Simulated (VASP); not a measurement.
The system is SnPbO2.

```
Sn Pb O
1.0
     5.40000    0.00000    0.00000
     0.00000    4.70000    0.00000
     0.00000    0.00000    5.80000
Sn Pb O
2 2 4
Direct
  0.98800 0.25000 0.23000
  0.01200 0.75000 0.77000
  0.48800 0.25000 0.77000
  0.51200 0.75000 0.23000
  0.59200 0.25000 0.13500
  0.09200 0.25000 0.86500
  0.90800 0.75000 0.13500
  0.40800 0.75000 0.86500
```

* Program: VASP 6.6.1
* Task: relaxation of cell and atoms
* Functional: PBE
* Potentials or basis: VASP PAW PBE potentials, release 64 (Sn_d, Pb_d, O)
* Cutoff: 600 eV
* k mesh: 2 × 3 × 2
* Occupations: gaussian, width 0.15 eV
* Spin: no spin polarisation

At the start: pressure 3.7 GPa; volume 18.40 Å³/atom.

Problem. How do energy, volume and symmetry change on relaxing?

Solution. Over 14 steps the energy falls by 56.1 meV/atom and the volume is 20.68 Å³/atom (+12.4 %); space group P2_1/m (No. 11, to 0.1 Å) before and after.

The path:
| step | energy change (eV) | largest force (eV/Å) | pressure (GPa) | volume (Å³) |
| --- | --- | --- | --- | --- |
| 1 | 0.0000 | 1.4678 | 3.72 | 147.20 |
| 2 | -0.2576 | 0.9791 | -2.80 | 156.48 |
| 3 | -0.2689 | 0.9308 | -1.86 | 154.75 |
| 4 | -0.3478 | 0.2048 | 0.89 | 152.52 |
| 5 | -0.3508 | 0.1952 | 0.42 | 152.86 |
| 6 | -0.3652 | 0.1790 | 0.34 | 153.69 |
| 7 | -0.3945 | 0.2244 | 0.16 | 156.13 |
| 8 | -0.3972 | 0.5090 | 0.17 | 160.91 |
| 9 | -0.4051 | 0.3767 | 0.13 | 158.69 |
| 10 | -0.4173 | 0.2596 | 0.11 | 159.65 |
| 11 | -0.4302 | 0.1701 | 0.10 | 162.03 |
| 12 | -0.4393 | 0.1364 | 0.04 | 163.02 |
| 13 | -0.4485 | 0.0909 | -0.03 | 165.98 |
| 14 | -0.4489 | 0.0684 | -0.04 | 165.44 |

Final structure:
```yaml
crystal:
  lattice:
    - [5.70344, 0.00000, -0.11840]
    - [0.00000, 4.62696, 0.00000]
    - [-0.12541, 0.00000, 6.27179]
  atoms:
    - { symbol: Sn, position: [0.98586, 0.25000, 0.20616] }
    - { symbol: Sn, position: [0.01414, 0.75000, 0.79384] }
    - { symbol: Pb, position: [0.47658, 0.25000, 0.77379] }
    - { symbol: Pb, position: [0.52342, 0.75000, 0.22621] }
    - { symbol: O, position: [0.61915, 0.25000, 0.12141] }
    - { symbol: O, position: [0.08639, 0.25000, 0.88395] }
    - { symbol: O, position: [0.91361, 0.75000, 0.11605] }
    - { symbol: O, position: [0.38085, 0.75000, 0.87859] }
```

Caveat: the k points lie up to 0.55 Å⁻¹ apart in the final cell; the relaxation stopped at a loose force limit of 0.08 eV/Å, so its end isn't a converged minimum.

Run time: the PBE cell relaxation behind this (8 atoms in its input) took 6.2 min on one MPI rank of AMD EPYC 9R45 (Zen 5). Command: `mpirun -np 1 vasp_std > vasp.out`. The host was shared, so the time is rough.
